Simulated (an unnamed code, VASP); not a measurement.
**C in VASP and in the unnamed code**

File INCAR:

```
  PREC = Accurate
  ENCUT = 520
  EDIFF = 1E-8
  ISMEAR = -1
  SIGMA = 0.05
  LREAL = F
  LASPH = T
  NELM = 60
  ALGO = Normal
  ISIF = 2
  LWAVE = F
  LCHARG = F
  GGA = PE
  LEFG = T
  NBANDS = 11
```

The input KPOINTS:

```
Automatic mesh
0
Gamma
  18 18 18
```

POSCAR

```
C
1.0
    0.0821250000      2.1772200000      3.3799050000
    1.2782200000      0.0686400000      3.3664200000
    1.2599050000      2.1454200000      0.0503250000
C
2
Direct
    0.1666700000      0.8333300000      0.1666700000
    0.8333300000      0.1666700000      0.8333300000
```

Input for the unnamed code:

```yaml
crystal:
  lattice:
    - [0.082125, 2.17722, 3.379905]
    - [1.27822, 0.06864, 3.36642]
    - [1.259905, 2.14542, 0.050325]
  atoms:
    - { symbol: C, position: [0.16667, 0.83333, 0.16667] }
    - { symbol: C, position: [0.83333, 0.16667, 0.83333] }
kpoints:
  mp_grid: { grid: [18, 18, 18] }
scf:
  occupations: { method: fermi_dirac, width: 0.05 }
hamiltonian:
  xc: pbe
  pseudopotentials: { kind: paw }
output:
  forces: true
  stress: true
  eigenvalues: true
  efg: { contact_densities: true }
  write_density: true
  write_potential: true
  elf: true
  volumetric_format: npy
```

Change from the starting cell: equal xy, yz and zx shear strains of +3 %, PAW files.

Alike in both runs: task electric field gradients; functional PBE; k mesh 18 × 18 × 18; occupations fermi-dirac, width 0.05 eV; no spin polarisation.

```csv
,VASP,unnamed code
version,VASP 6.6.1,unnamed code
potentials or method,"VASP PAW PBE potentials, release 64 (C)","PAW with the unnamed code's default frozen-core files, scalar-relativistic"
plane-wave cutoff (eV),520,420
valence electrons in the cell,8,8
```

The unnamed code gave:

| Item | Value |
| --- | --- |
| pressure (GPa) | 4.8 |
| traceless stress, the component that is largest in VASP (GPa) | -13.91 |
| rms of the force components (eV/Å) | 0.210 |
| size of Vzz on the site where it differs most (V/Å²) | 23.5 |

Question: Which values does VASP return?

Answer: Pressure (GPa): 5.3; traceless stress, the component that is largest in VASP (GPa): -13.95; rms of the force components (eV/Å): 0.214; size of Vzz on the site where it differs most (V/Å²): 31.0.

Atom by atom the forces differ by 0.003 eV/Å (rms over components). With one functional, cell and mesh, what is left measures potentials, basis and numerics.

Run times:

- unnamed code: 35 s of wall time on 1 thread of an Arm Neoverse V2, started by `dft run input.yaml --threads 1 --pin off --max-ram 3072MiB --backend cpu --events-out ev --progress --plain --runs-dir out`.

Each run was timed once on a shared host, so it is rough. A time includes anything else that the run computed. The unnamed code was a development build. These times show the scale of the cost.
